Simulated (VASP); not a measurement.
Wanted: the native input for a VASP 6.6.1 run.

* Task: relaxation of cell and atoms
* Functional: PBE
* Potentials or basis: VASP PAW PBE potentials, release 64 (B, Pd)
* Cutoff: 500 eV
* k mesh: 16 × 16 × 16
* Occupations: gaussian, width 0.1 eV
* Spin: no spin polarisation
* Dipole correction: no
* Further INCAR settings: ALGO = Normal; EDIFF = 1e-07; IBRION = 2; EDIFFG = -0.01; NSW = 100; ISIF = 3

The structure of B2Pd lies in POSCAR:

```
B2Pd
1.0
    0.0000000000      2.4623579033      2.4623579033
    2.4623579033      0.0000000000      2.4623579033
    2.4623579033      2.4623579033      0.0000000000
B Pd
2 1
Direct
    0.2500000000      0.2500000000      0.2500000000
    0.0000000000      0.0000000000      0.0000000000
    0.7500000000      0.7500000000      0.7500000000
```

The cell was generated, and may not be a known phase.

One way to write it, as run:

INCAR

```
SYSTEM = B2Pd
PREC = Accurate
ENCUT = 500
EDIFF = 1E-7
ISMEAR = 0
SIGMA = 0.1
LREAL = .False.
LASPH = .True.
NELM = 120
ALGO = Normal
ISIF = 3
LWAVE = .False.
LCHARG = .False.
GGA = PE
IBRION = 2
NSW = 100
EDIFFG = -0.01
GGA_COMPAT = .False.
NELMIN = 4
```

KPOINTS

```
regular mesh
0
Gamma
  16 16 16
  0 0 0
```

Potentials or basis: VASP PAW PBE potentials, release 64 (B, Pd).

The run is started by

```bash
$ cat potpaw_PBE.64/B/POTCAR potpaw_PBE.64/Pd/POTCAR > POTCAR
$ mpirun -np 1 vasp_std > vasp.out
```

Results of the run:

```
Relaxed volume                        : 9.97 Å³/atom
Relaxed cell                          : a = 3.484 Å, b = 3.484 Å, c = 3.484 Å, α = 60.00°, β = 60.00°, γ = 60.00°
Space group after relaxing (to 0.1 Å) : F-43m (No. 216)
Energy gained by relaxing             : 0.0 meV/atom
Ionic steps                           : 3
Pressure after relaxing               : 0.0 GPa
Band gap on the k mesh                : zero (bands 8 and 9 overlap by 3.59 eV)
```

Wall time 2.1 min on 1 thread of Intel Xeon 8481C (shared host), peak memory 0.21 GiB.
